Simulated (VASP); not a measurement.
# Mg in VASP: notebook

Runs on Mg. Level: PBEsol. Tasks: electric field gradients.

Program: VASP 6.6.1. These are calculated values, not measurements. Logs are shortened: lines on timing, memory, paths and dates and some standing lists are left out, and cuts for length are marked.

## 1. The cell of the first run

It takes space group R-3m (No. 166, trigonal). The conventional cell has a = 4.239 Å, b = 4.239 Å, c = 2.481 Å, α = 90.00°, β = 90.00°, γ = 120.00°. Mg (site symmetry -3m) has 14 Mg at 2.48 to 2.95 Å within 3.3 Å.

## 2. Electric field gradients, PBEsol (equal xy, yz and zx shear strains of -3 %)

INCAR

```
SYSTEM = Mg
PREC = Accurate
ENCUT = 520
EDIFF = 1E-8
ISMEAR = -1
SIGMA = 0.05
LREAL = .False.
LASPH = .True.
NELM = 120
ALGO = Normal
ISIF = 2
LWAVE = .False.
LCHARG = .False.
GGA = PS
LEFG = .True.
NBANDS = 7
GGA_COMPAT = .False.
```

KPOINTS

```
Automatic mesh
0
Gamma
  16 16 16
  0 0 0
```

POSCAR

```
Mg
1.0
   -1.5207950000      1.4765000000      1.4765000000
    1.4765000000     -1.5207950000      1.4765000000
    1.4765000000      1.4765000000     -1.5207950000
Mg
1
Direct
    0.0000000000      0.0000000000      0.0000000000
```

Potentials or basis: VASP PAW PBE potentials, release 64 (Mg).

Started as:

```console
$ cat potpaw_PBE.64/Mg/POTCAR > POTCAR
$ mpirun -np 1 vasp_std > vasp.out
```

OUTCAR:

```text
SYSTEM = Mg
   PREC = Accurate
   ENCUT = 520
   EDIFF = 1E-8
   ISMEAR = -1
   LREAL = .False.
   LASPH = .True.
   NELM = 120
   ISIF = 2
   GGA = PS

 ion  position               nearest neighbor table
   1  0.000  0.000  0.000-

  LATTYP: Found a trigonal (rhomboedric) cell.
 ALAT       =     2.5831999404
 COS(alpha) =    -0.3463033748

  Lattice vectors:

 A1 = (  -1.5207950000,   1.4765000000,   1.4765000000)
 A2 = (   1.4765000000,  -1.5207950000,   1.4765000000)
 A3 = (   1.4765000000,   1.4765000000,  -1.5207950000)

Analysis of symmetry for initial positions (statically):
=====================================================================
 Subroutine PRICEL returns:
 Original cell was already a primitive cell.

 Routine SETGRP: Setting up the symmetry group for a
 trigonal (rhombohedral) supercell.

 Subroutine GETGRP returns: Found 12 space group operations
 (whereof 12 operations were pure point group operations)
 out of a pool of 12 trial point group operations.

The static configuration has the point symmetry D_3d.

Analysis of symmetry for dynamics (positions and initial velocities):
=====================================================================
 Subroutine PRICEL returns:
 Original cell was already a primitive cell.

 Routine SETGRP: Setting up the symmetry group for a
 trigonal (rhombohedral) supercell.

 Subroutine GETGRP returns: Found 12 space group operations
 (whereof 12 operations were pure point group operations)
 out of a pool of 12 trial point group operations.

The dynamic configuration has the point symmetry D_3d.

 Subroutine INISYM returns: Found 12 space group operations
 (whereof 12 operations are pure point group operations),
 and found     1 'primitive' translations

----------------------------------------------------------------------------------------

                                     Primitive cell

  volume of cell :      12.8666

  direct lattice vectors                    reciprocal lattice vectors
    -1.520795000  1.476500000  1.476500000     0.010318582  0.343952742  0.343952742
     1.476500000 -1.520795000  1.476500000     0.343952742  0.010318582  0.343952742
     1.476500000  1.476500000 -1.520795000     0.343952742  0.343952742  0.010318582

  length of vectors
[... 109 lines left out ...]
   LEPSILON=     F    determine dielectric tensor
   LRPA    =     F    only Hartree local field effects (RPA)
 non-spin polarized calculation
  energy-cutoff  :      520.00
  volume of cell :       12.87
 maximum number of plane-waves:       360
   NGX =  9   NGY =  9   NGZ =  9

 number of electron       2.0000000 magnetization

 Free energy of the ion-electron system (eV)
  ---------------------------------------------------
  ext. energy  EPLUGINS =         0.00000000
  ---------------------------------------------------
  free energy    TOTEN  =        -0.51950882 eV

  energy without entropy =       -0.51738973  energy(sigma->0) =       -0.51844928

 E-fermi :   6.4875     XC(G=0): -10.5790

 val. band max:        6.4855529944   @ k =   0.3750   0.3750   0.2500
 cond. band min:       6.4889719697   @ k =   0.5000   0.0625  -0.0000
 fundamental gap:      0.0034189753
 Fermi energy:         6.4875374178

 k-point     1 :       0.0000    0.0000    0.0000
  band No.  band energies     occupation
      1      -3.3327      2.00000
      2      23.5097      0.00000
      3      23.8306      0.00000
      4      23.8306      0.00000
      5      27.0473      0.00000
      6      27.0473      0.00000
      7      27.6248      0.00000
[... 221 lines left out ...]
 k-point    24 :      -0.0625    0.0625    0.0000
  band No.  band energies     occupation
      1      -3.2004      2.00000
      2      22.1132      0.00000
      3      22.9325      0.00000
      4      23.6178      0.00000
      5      26.2989      0.00000
      6      26.4013      0.00000
      7      28.9218      0.00000

 [... further k-points ...]
[... 5 lines left out ...]
  --------------------------------------------------------------------------------------
  -------------------------------------------------------------------------------------
  Total        4.9572725      4.9572725      4.9572725      0.3312422      0.3312422      0.3312422
  in kB      617.2899526    617.2899526    617.2899526     41.2469760     41.2469760     41.2469760
  external PRESSURE =     617.2899526 kB  Pullay stress =       0.0000000 kB

 VOLUME and BASIS-vectors are now :
 -----------------------------------------------------------------------------
  energy-cutoff  :      520.00
  volume of cell :       12.87
      direct lattice vectors                 reciprocal lattice vectors
    -1.520795000  1.476500000  1.476500000     0.010318582  0.343952742  0.343952742
     1.476500000 -1.520795000  1.476500000     0.343952742  0.010318582  0.343952742
     1.476500000  1.476500000 -1.520795000     0.343952742  0.343952742  0.010318582

 POSITION                                       TOTAL-FORCE (eV/Angst)
 -----------------------------------------------------------------------------------
      0.00000      0.00000      0.00000         0.000000      0.000000      0.000000
 -----------------------------------------------------------------------------------
    total drift:                                0.000000      0.000000     -0.000000

  FREE ENERGIE OF THE ION-ELECTRON SYSTEM (eV)
  ---------------------------------------------------
  free  energy   TOTEN  =        -0.5195088226 eV

  energy  without entropy=       -0.5173897310  energy(sigma->0) =       -0.51844928

 Electric field gradients (V/A^2)
---------------------------------------------------------------------
 ion       V_xx      V_yy      V_zz      V_xy      V_xz      V_yz
---------------------------------------------------------------------
   1      -0.000     0.000    -0.000    -0.859    -0.859    -0.859
---------------------------------------------------------------------

 Electric field gradients after diagonalization (V/A^2)
 (convention: |V_zz| > |V_xx| > |V_yy|)
----------------------------------------------------------------------
 ion       V_xx      V_yy      V_zz     asymmetry (V_yy - V_xx)/ V_zz
----------------------------------------------------------------------
   1       0.859     0.859    -1.717       0.000
----------------------------------------------------------------------

           NMR quadrupolar parameters

 Cq : quadrupolar parameter    Cq=e*Q*V_zz/h
 eta: asymmetry parameters     (V_yy - V_xx)/ V_zz
 Q  : nuclear electric quadrupole moment in mb (millibarn)
----------------------------------------------------------------------
 ion       Cq(MHz)       eta       Q (mb)
----------------------------------------------------------------------
   1      -0.004       0.000       1.000
----------------------------------------------------------------------
```

OSZICAR:

```text
N       E                     dE             d eps       ncg     rms          rms(c)
DAV:   1     0.413041293985E+00    0.41304E+00   -0.98083E+02  6503   0.212E+02
DAV:   2    -0.559240170460E+00   -0.97228E+00   -0.94631E+00  8134   0.149E+01
DAV:   3    -0.561656232494E+00   -0.24161E-02   -0.24155E-02  6881   0.850E-01
DAV:   4    -0.561660002653E+00   -0.37702E-05   -0.37700E-05  8421   0.231E-02
DAV:   5    -0.561660013355E+00   -0.10702E-07   -0.99457E-08  7007   0.749E-04    0.768E-01
DAV:   6    -0.535954553067E+00    0.25705E-01   -0.26348E-04  6909   0.118E-01    0.488E-01
DAV:   7    -0.519658443418E+00    0.16296E-01   -0.75022E-04  6433   0.200E-01    0.193E-02
DAV:   8    -0.519519495816E+00    0.13895E-03   -0.20676E-05  7497   0.295E-02    0.560E-03
DAV:   9    -0.519508731433E+00    0.10764E-04   -0.39064E-06  6727   0.120E-02    0.715E-04
DAV:  10    -0.519508796674E+00   -0.65242E-07   -0.82530E-08  6937   0.179E-03    0.119E-04
DAV:  11    -0.519508825611E+00   -0.28936E-07   -0.40539E-10  5257   0.139E-04    0.982E-06
DAV:  12    -0.519508822581E+00    0.30298E-08   -0.21031E-11  3185   0.198E-05
   1 F= -.51950882E+00 E0= -.51844928E+00  d E =-.211909E-02
```

stdout:

```text
POSCAR found type information on POSCAR Mg
 POSCAR found :  1 types and       1 ions
 scaLAPACK will be used
 -----------------------------------------------------------------------------
|                                                                             |
|                                                                             |
|     You enforced a specific xc type in the INCAR file but a different       |
|     I HOPE YOU KNOW WHAT YOU ARE DOING!                                     |
|                                                                             |
 -----------------------------------------------------------------------------

 LDA part: xc-table for (Slater+PW92), standard interpolation
 POSCAR, INCAR and KPOINTS ok, starting setup
 FFT: planning ... GRIDC
 FFT: planning ... GRID_SOFT
 FFT: planning ... GRID
 WAVECAR not read
 entering main loop
ion   1
```

Wall time 25 s (1 thread of Intel Xeon (Emerald Rapids), shared host); peak memory 0.16 GiB.

What came out:

* Free energy: -0.5195 eV
* Pressure: 61.7 GPa
* Band gap on the k mesh: zero (bands 1 and 2 overlap by 5.07 eV)
* Largest electric field gradient by atom: Mg -1.7 V/Å²

Electric field gradients, principal values (V/Å²):
```tsv
atom	least	middle	greatest (by size)
1 Mg	0.859	0.859	-1.717
```

Caveat: the cell differs from its parent crystal (equal xy, yz and zx shear strains of -3 %); the cell stands under pressure; without QUAD_EFG the Cq values of the log hold for a quadrupole moment of 1 mb, not for the nuclei; the PAW data sets were made with another functional, which shifts forces and pressure a little.

(Part 1 of 2 ends here.)

The gap in the log of VASP goes by the Fermi energy; the results here count the filled bands.